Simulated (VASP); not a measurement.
A run of VASP 6.6.1 is set up as follows.

The input INCAR:

```
SYSTEM = CoO
PREC = Accurate ; ENCUT = 700
EDIFF = 1E-7 ; ISMEAR = 0
SIGMA = 0.02 ; LREAL = .False.
LASPH = .True. ; NELM = 200
ALGO = Normal ; ISIF = 4
LWAVE = .False. ; LCHARG = .False.
ISPIN = 2 ; MAGMOM = 2.88 0.24
LORBIT = 11 ; LMAXMIX = 4
LDAU = .True. ; LDAUTYPE = 2
LDAUL = 2 -1 ; LDAUU = 3.32 0
LDAUJ = 0 0 ; LDAUPRINT = 1
GGA = PE ; IBRION = 2
NSW = 50 ; EDIFFG = -0.01
GGA_COMPAT = .False. ; NELMIN = 4
```

File KPOINTS:

```
Automatic mesh
0
Gamma
  12 12 12
  0 0 0
```

POSCAR

```
CoO
1.0
    1.4726408144      0.8502295706      2.3703201762
   -1.4726408144      0.8502295706      2.3703201762
    0.0000000000     -1.7004591412      2.3703201762
Co O
1 1
Direct
    0.0000000000      0.0000000000      0.0000000000
    0.5000000000      0.5000000000      0.5000000000
```

Potentials or basis: VASP PAW PBE potentials, release 64 (Co_sv, O).

Launch:

```sh
$ cat potpaw_PBE.64/Co_sv/POTCAR potpaw_PBE.64/O/POTCAR > POTCAR
$ mpirun -np 1 vasp_std > vasp.out
```

Task: Predict the net moment.

Result: 3.00 μB per cell.

Task: What does it give for the band gap on the k mesh?

Result: Zero (filled and empty bands overlap).

Task: Predict the site moments.

Result: Co +2.67; O +0.27 μB.

Final structure:
```
CELL_PARAMETERS angstrom
1.48819 0.85921 2.32105
-1.48819 0.85921 2.32105
0.00000 -1.71841 2.32105
ATOMIC_POSITIONS crystal
Co 0.00000 0.00000 0.00000
O 0.50000 0.50000 0.50000
```

Caveat: a cell with one magnetic atom can't hold antiferromagnetic order, which such compounds often take. The state reached can hang on the start; a lower one may exist.

Run time: the PBE+U cell relaxation behind this (2 atoms in its input) took 8.4 min of wall time on one MPI rank of Intel Xeon 6975P-C (Granite Rapids). The host was shared, so the time is rough.
